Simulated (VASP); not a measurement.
Here is a VASP 6.6.1 calculation.

File POSCAR:

```
CdTe
1.0
   -0.1567312606      3.2544220602      3.2544220602
    3.2544220602     -0.1567312606      3.2544220602
    3.2544220602      3.2544220602     -0.1567312606
Cd Te
1 1
Direct
   -0.0044771505     -0.0044771505     -0.0044771505
    0.2544771505      0.2544771505      0.2544771505
```

Contents of INCAR.step1:

```
SYSTEM = CdTe
  ALGO = Normal
  EDIFF = 1E-4
  ENCUT = 520
  GGA = PE
  GGA_COMPAT = .FALSE.
  ISMEAR = -1
  LASPH = .TRUE.
  LCHARG = .FALSE.
  LREAL = .FALSE.
  LSORBIT = .TRUE.
  LWAVE = .TRUE.
  MAGMOM = 0 0 0 0 0 0
  NBANDS = 30
  NELM = 150
  PREC = Accurate
  SIGMA = 0.02
```

INCAR.step2

```
SYSTEM = CdTe
  ALGO = Normal
  EDIFF = 1E-6
  ENCUT = 520
  GGA_COMPAT = .FALSE.
  ISIF = 2
  ISMEAR = -1
  ISTART = 1
  LASPH = .TRUE.
  LCHARG = .FALSE.
  LMIXTAU = .TRUE.
  LORBIT = 11
  LORBMOM = .TRUE.
  LREAL = .FALSE.
  LSORBIT = .TRUE.
  LWAVE = .FALSE.
  MAGMOM = 0 0 0 0 0 0
  METAGGA = R2SCAN
  NBANDS = 30
  NELM = 150
  PREC = Accurate
  SIGMA = 0.02
```

Contents of KPOINTS:

```
k-points
0
G
  6 6 6
  0 0 0
```

Potentials or basis: VASP PAW PBE potentials, release 64 (Cd, Te).

Run with:

```sh
$ cat potpaw_PBE.64/Cd/POTCAR potpaw_PBE.64/Te/POTCAR > POTCAR
$ cp INCAR.step1 INCAR
$ mpirun -np 1 vasp_ncl > vasp.out
$ cp INCAR.step2 INCAR
$ mpirun -np 1 vasp_ncl > vasp.out
```

Estimate the net moment.

0.00 μB per cell.

Predict the pressure.

-1.6 GPa.

Stress tensor (GPa, compression positive):
```
-1.62  0.87  0.87
 0.87 -1.62  0.87
 0.87  0.87 -1.62
```

Caveat: the cell differs from its parent crystal (epitaxial 111 strain +4.0%); the PAW data sets were made with another functional, which shifts forces and pressure a little.

Time and hardware: a run of the r2SCAN single point with spin-orbit coupling behind this (2 atoms in its input) took 9.3 min of wall time on one MPI rank of Intel Xeon 6975P-C (Granite Rapids). The host was shared, so the time is rough.
